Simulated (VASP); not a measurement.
CdTeH2, 4 atoms in the cell. The cell holds a slab with vacuum, 4 atoms: a = 4.680 Å, b = 4.680 Å, c = 18.530 Å, α = 90.00°, β = 90.00°, γ = 120.00°. 

| Item | Value |
| --- | --- |
| Program | VASP 6.6.1 |
| Task | single point |
| Functional | PBE |
| Dispersion | D3(BJ) |
| Potentials or basis | VASP PAW PBE potentials, release 64 (Cd, Te, H) |
| Cutoff | 400 eV |
| k mesh | 6 × 6 × 1 |
| Occupations | gaussian, width 0.05 eV |
| Spin | no spin polarisation |
| Dipole correction | yes |
| Further INCAR settings | ALGO = Normal; EDIFF = 1e-06; NBANDS = 18; NELMDL = -8 |

Potentials or basis: VASP PAW PBE potentials, release 64 (Cd, Te, H).

Launch:

```sh
$ cat potpaw_PBE.64/Cd/POTCAR potpaw_PBE.64/Te/POTCAR potpaw_PBE.64/H/POTCAR > POTCAR
$ mpirun -np 1 vasp_std > vasp.out
```

Hardware: 1 thread of Intel Xeon 8481C, on a shared host.

Q: How long does it take, and how much memory?

A: Run time: 82 s on 1 thread of Intel Xeon 8481C, on a shared host, peak memory 0.38 GiB. Counts: scf iterations 25, k points 13.
